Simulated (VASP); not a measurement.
# Sn3As (Pm-3m) in VASP: single point with r2SCAN

Aim: the single point of Sn3As with r2SCAN.

All numbers are computed with VASP 6.6.1; they aren't measurements. Logs are shortened: lines on timing, memory, paths and dates and some standing lists are left out, and cuts for length are marked.

## Step 1: The cell of the first run

The structure is cubic, space group Pm-3m (No. 221). The conventional cell has a = 4.524 Å, b = 4.524 Å, c = 4.524 Å, α = 90.00°, β = 90.00°, γ = 90.00°. As (site symmetry m-3m) has 12 Sn at 3.20 Å within 4.2 Å. Sn (site symmetry 4/mmm) has 4 As at 3.20 Å and 8 Sn at 3.20 Å within 4.2 Å.

## Step 2: Single point, r2SCAN

Input file POSCAR:

```
Sn3As
1.0
    4.5242390000      0.0000000000      0.0000000000
    0.0000000000      4.5242390000      0.0000000000
    0.0000000000      0.0000000000      4.5242390000
As Sn
1 3
Direct
    0.0000000000      0.0000000000      0.0000000000
    0.0000000000      0.5000000000      0.5000000000
    0.5000000000      0.0000000000      0.5000000000
    0.5000000000      0.5000000000      0.0000000000
```

Input file INCAR.step1:

```
  PREC = Accurate
  ENCUT = 550
  ISMEAR = 0
  SIGMA = 0.0586
  LREAL = False
  LASPH = True
  NELM = 120
  NBANDS = 32
  GGA = PE
  ALGO = Normal
  EDIFF = 1E-5
  LWAVE = True
  LCHARG = False
  GGA_COMPAT = False
```

Input file INCAR.step2:

```
  PREC = Accurate
  ENCUT = 550
  EDIFF = 1E-6
  ISMEAR = 0
  SIGMA = 0.0586
  LREAL = False
  LASPH = True
  NELM = 120
  ALGO = Normal
  ISIF = 2
  LWAVE = False
  LCHARG = False
  METAGGA = R2SCAN
  LMIXTAU = True
  NBANDS = 32
  ISTART = 1
  GGA_COMPAT = False
```

Input file KPOINTS:

```
Automatic mesh
0
Gamma
  8 8 8
```

Potentials or basis: VASP PAW PBE potentials, release 64 (As, Sn_d).

Run with:

```bash
$ cat potpaw_PBE.64/As/POTCAR potpaw_PBE.64/Sn_d/POTCAR > POTCAR
$ cp INCAR.step1 INCAR
$ mpirun -np 1 vasp_std > vasp.out
$ cp INCAR.step2 INCAR
$ mpirun -np 1 vasp_std > vasp.out
```

OUTCAR:

```text
PREC = Accurate
   ENCUT = 550
   EDIFF = 1E-6
   ISMEAR = 0
   LREAL = False
   LASPH = True
   NELM = 120
   ISIF = 2
   METAGGA = R2SCAN
   ISTART = 1

 ion  position               nearest neighbor table
   1  0.000  0.000  0.000-   2 3.20   3 3.20   4 3.20   2 3.20   3 3.20   2 3.20   4 3.20   2 3.20
                             3 3.20   4 3.20   3 3.20   4 3.20
   2  0.000  0.500  0.500-   1 3.20   3 3.20   4 3.20   1 3.20   4 3.20   1 3.20   3 3.20   1 3.20
                             3 3.20   4 3.20   4 3.20   3 3.20
   3  0.500  0.000  0.500-   1 3.20   2 3.20   4 3.20   1 3.20   4 3.20   2 3.20   4 3.20   4 3.20
                             1 3.20   2 3.20   1 3.20   2 3.20
   4  0.500  0.500  0.000-   1 3.20   2 3.20   3 3.20   2 3.20   3 3.20   1 3.20   3 3.20   3 3.20
                             1 3.20   2 3.20   2 3.20   1 3.20

  LATTYP: Found a simple cubic cell.
 ALAT       =     4.5242390000

  Lattice vectors:

 A1 = (   4.5242390000,   0.0000000000,   0.0000000000)
 A2 = (   0.0000000000,   4.5242390000,   0.0000000000)
 A3 = (   0.0000000000,   0.0000000000,   4.5242390000)

Analysis of symmetry for initial positions (statically):
=====================================================================
 Subroutine PRICEL returns:
 Original cell was already a primitive cell.

 Routine SETGRP: Setting up the symmetry group for a
 simple cubic supercell.

 Subroutine GETGRP returns: Found 48 space group operations
 (whereof 48 operations were pure point group operations)
 out of a pool of 48 trial point group operations.

The static configuration has the point symmetry O_h .

Analysis of symmetry for dynamics (positions and initial velocities):
=====================================================================
 Subroutine PRICEL returns:
 Original cell was already a primitive cell.

 Routine SETGRP: Setting up the symmetry group for a
 simple cubic supercell.

 Subroutine GETGRP returns: Found 48 space group operations
 (whereof 48 operations were pure point group operations)
 out of a pool of 48 trial point group operations.

The dynamic configuration has the point symmetry O_h .

 Subroutine INISYM returns: Found 48 space group operations
 (whereof 48 operations are pure point group operations),
 and found     1 'primitive' translations

----------------------------------------------------------------------------------------

                                     Primitive cell

  volume of cell :      92.6055

  direct lattice vectors                    reciprocal lattice vectors
     4.524239000  0.000000000  0.000000000     0.221031648  0.000000000  0.000000000
     0.000000000  4.524239000  0.000000000     0.000000000  0.221031648  0.000000000
     0.000000000  0.000000000  4.524239000     0.000000000  0.000000000  0.221031648

  length of vectors
     4.524239000  4.524239000  4.524239000     0.221031648  0.221031648  0.221031648

  position of ions in fractional coordinates (direct lattice)
     0.000000000  0.000000000  0.000000000
     0.000000000  0.500000000  0.500000000
     0.500000000  0.000000000  0.500000000
     0.500000000  0.500000000  0.000000000

  ion indices of the primitive-cell ions
   primitive index   ion index
                 1           1
                 2           2
                 3           3
                 4           4

----------------------------------------------------------------------------------------

 KPOINTS: Automatic mesh

Automatic generation of k-mesh.
 Grid dimensions read from file:
 generate k-points for:    8    8    8

 Generating k-lattice:

  Cartesian coordinates                     Fractional coordinates (reciprocal lattice)
     0.027628956  0.000000000  0.000000000     0.125000000  0.000000000  0.000000000
     0.000000000  0.027628956  0.000000000     0.000000000  0.125000000  0.000000000
     0.000000000  0.000000000  0.027628956     0.000000000  0.000000000  0.125000000

  Length of vectors
     0.027628956  0.027628956  0.027628956

  Shift w.r.t. Gamma in fractional coordinates (k-lattice)
     0.000000000  0.000000000  0.000000000

 Subroutine IBZKPT returns following result:
 ===========================================

 Found     35 irreducible k-points:

 Following reciprocal coordinates:
            Coordinates               Weight
  0.000000  0.000000  0.000000      1.000000
  0.125000  0.000000  0.000000      6.000000
  0.250000  0.000000  0.000000      6.000000
  0.375000  0.000000  0.000000      6.000000
  0.500000  0.000000  0.000000      3.000000
  0.125000  0.125000  0.000000     12.000000
[... 16 lines left out ...]
  0.375000  0.375000  0.125000     24.000000
  0.500000  0.375000  0.125000     24.000000
 [... further k-points ...]
   k-points           NKPTS =     35   k-points in BZ     NKDIM =     35   number of bands    NBANDS=     32
   number of dos      NEDOS =    301   number of ions     NIONS =      4
   total plane-waves  NPLWV =  46656
   dimension x,y,z NGX =    36 NGY =   36 NGZ =   36
   dimension x,y,z NGXF=    72 NGYF=   72 NGZF=   72
   ions per type =               1   3
   NGX,Y,Z   is equivalent  to a cutoff of  13.23, 13.23, 13.23 a.u.
   NGXF,Y,Z  is equivalent  to a cutoff of  26.46, 26.46, 26.46 a.u.
 SYSTEM =  unknown system
   PREC   = accura    normal or accurate (medium, high low for compatibility)
   ISTART =      1    job   : 0-new  1-cont  2-samecut
   ICHARG =      0    charge: 1-file 2-atom 10-const
   ISPIN  =      1    spin polarized calculation?
   LNONCOLLINEAR =      F non collinear calculations
   LSORBIT =      F    spin-orbit coupling
   LASPH  =      T    aspherical Exc in radial PAW
   ENCUT  =  550.0 eV  40.42 Ry    6.36 a.u.   8.65  8.65  8.65*2*pi/ulx,y,z
   NELM   =    120;   NELMIN=  2; NELMDL=  0     # of ELM steps
   EDIFF  = 0.1E-05   stopping-criterion for ELM
   LREAL  =      F    real-space projection
   EDIFFG = 0.1E-04   stopping-criterion for IOM
   NSW    =      0    number of steps for IOM
   IBRION =     -1    ionic relax: 0-MD 1-quasi-New 2-CG
   NFREE  =      0    steps in history (QN), initial steepest desc. (CG)
   ISIF   =      2    stress and relaxation
   ISYM   =      2    0-nonsym 1-usesym 2-fastsym
   POTIM  = 0.5000    time-step for ionic-motion
   TEBEG  =    0.0;   TEEND  =   0.0 temperature during run
   PSTRESS=    0.0 pullay stress
   NELECT =      47.0000    total number of electrons
   NUPDOWN=      -1.0000    fix difference up-down
   EMIN   =  10.00;   EMAX   =-10.00  energy-range for DOS
   EFERMI =   0.00;   METHOD = LEGACY
   ISMEAR =     0;   SIGMA  =   0.06  broadening in eV -4-tet -1-fermi 0-gaus
   EFERMI_NEDOS =   21; number of points for ismear=-14 and -15
   IALGO  =     38    algorithm
   IMIX   =      4    mixing-type and parameters
     AMIX     =   0.40;   BMIX     =  1.00
     AMIX_MAG =   1.60;   BMIX_MAG =  1.00
  volume/ion in A,a.u.               =      23.15       156.23
  Fermi-wavevector in a.u.,A,eV,Ry     =   1.305856  2.467710 23.201465  1.705260
  Thomas-Fermi vector in A             =   2.436697
   LORBIT       =      0    0 simple, 1 ext, 2 COOP (PROOUT), +10 PAW based schemes
   METAGGA = R2SCAN    functional components
   LHFCALC =     F    Hartree Fock is set to
   AEXX    =    0.0000 exact exchange contribution
   IVDW    =     0    specifies the selected vdW correction
   LEPSILON=     F    determine dielectric tensor
   LRPA    =     F    only Hartree local field effects (RPA)
 non-spin polarized calculation
 Gauss-broadening in eV      SIGMA  =   0.06
  energy-cutoff  :      550.00
  volume of cell :       92.61
 maximum number of plane-waves:      2800
 NGX is ok and might be reduce to    36

 number of electron      47.0000027 magnetization

 Free energy of the ion-electron system (eV)
  ---------------------------------------------------
  ext. energy  EPLUGINS =         0.00000000
  ---------------------------------------------------
  free energy    TOTEN  =       -87.54210325 eV

  energy without entropy =      -87.53835894  energy(sigma->0) =      -87.54023109

 E-fermi :   8.7631     XC(G=0): -11.7074

 val. band max:        8.7612384273   @ k =   0.5000   0.5000   0.0000
 cond. band min:       8.7879855182   @ k =   0.5000   0.5000   0.0000
 fundamental gap:      0.0267470908
 Fermi energy:         8.7630619698

 k-point     1 :       0.0000    0.0000    0.0000
  band No.  band energies     occupation
      1     -13.7807      2.00000
      2     -13.7807      2.00000
      3     -13.7807      2.00000
      4     -13.7353      2.00000
      5     -13.6768      2.00000
      6     -13.6768      2.00000
[... 24 lines left out ...]
     31      14.9684      0.00000
     32      14.9684      0.00000

 k-point     2 :       0.1250    0.0000    0.0000
  band No.  band energies     occupation
      1     -13.7784      2.00000
      2     -13.7671      2.00000
      3     -13.7671      2.00000
      4     -13.7257      2.00000
      5     -13.6756      2.00000
      6     -13.6689      2.00000
[... 24 lines left out ...]
     31      15.6992      0.00000
     32      15.8366      0.00000

 k-point     3 :       0.2500    0.0000    0.0000
  band No.  band energies     occupation
      1     -13.7728      2.00000
      2     -13.7284      2.00000
      3     -13.7284      2.00000
      4     -13.7000      2.00000
      5     -13.6721      2.00000
      6     -13.6470      2.00000
[... 24 lines left out ...]
     31      15.4475      0.00000
     32      15.4475      0.00000

 k-point     4 :       0.3750    0.0000    0.0000
  band No.  band energies     occupation
      1     -13.7667      2.00000
      2     -13.6758      2.00000
      3     -13.6714      2.00000
      4     -13.6714      2.00000
      5     -13.6587      2.00000
      6     -13.6180      2.00000
[... 654 lines left out ...]
     31      14.4165      0.00000
     32      17.7243      0.00000

 k-point    23 :       0.3750    0.3750    0.1250
  band No.  band energies     occupation
      1     -13.6974      2.00000
      2     -13.6867      2.00000
      3     -13.6718      2.00000
      4     -13.6447      2.00000
      5     -13.6423      2.00000
      6     -13.5926      2.00000
[... 24 lines left out ...]
     31      16.3687      0.00000
     32      16.8051      0.00000

 k-point    24 :       0.5000    0.3750    0.1250
  band No.  band energies     occupation
      1     -13.6846      2.00000
      2     -13.6817      2.00000
      3     -13.6752      2.00000
      4     -13.6520      2.00000
      5     -13.6210      2.00000
      6     -13.6107      2.00000
[... 24 lines left out ...]
     31      15.1775      0.00000
     32      18.0508      0.00000

 [... further k-points ...]
[... 5 lines left out ...]
  --------------------------------------------------------------------------------------
  -------------------------------------------------------------------------------------
  Total        3.6604943      3.6604943      3.6604943     -0.0000000      0.0000000     -0.0000000
  in kB       63.3306143     63.3306143     63.3306143     -0.0000000      0.0000000     -0.0000000
  external PRESSURE =      63.3306143 kB  Pullay stress =       0.0000000 kB

 VOLUME and BASIS-vectors are now :
 -----------------------------------------------------------------------------
  energy-cutoff  :      550.00
  volume of cell :       92.61
      direct lattice vectors                 reciprocal lattice vectors
     4.524239000  0.000000000  0.000000000     0.221031648  0.000000000  0.000000000
     0.000000000  4.524239000  0.000000000     0.000000000  0.221031648  0.000000000
     0.000000000  0.000000000  4.524239000     0.000000000  0.000000000  0.221031648

 POSITION                                       TOTAL-FORCE (eV/Angst)
 -----------------------------------------------------------------------------------
      0.00000      0.00000      0.00000         0.000000      0.000000      0.000000
      0.00000      2.26212      2.26212         0.000000      0.000000      0.000000
      2.26212      0.00000      2.26212         0.000000      0.000000      0.000000
      2.26212      2.26212      0.00000         0.000000      0.000000      0.000000
 -----------------------------------------------------------------------------------
    total drift:                                0.000000      0.000000      0.000000

  FREE ENERGIE OF THE ION-ELECTRON SYSTEM (eV)
  ---------------------------------------------------
  free  energy   TOTEN  =       -87.5421032520 eV

  energy  without entropy=      -87.5383589375  energy(sigma->0) =      -87.54023109
```

It took 7.5 min on 1 thread of Intel Xeon 8481C, shared host; peak memory 0.27 GiB.

What came out:

| Property | Result |
| --- | --- |
| Free energy | -87.5421 eV |
| Pressure | 6.3 GPa |
| Band gap on the k mesh | zero (an odd number of electrons rules out a gap without spin polarisation) |

Caveat: the cell stands under pressure; the PAW data sets were made with another functional, which shifts forces and pressure a little; spin-orbit coupling is left out, which moves the levels of the heavy elements.

The gap in the log of VASP goes by the Fermi energy; the results here count the filled bands.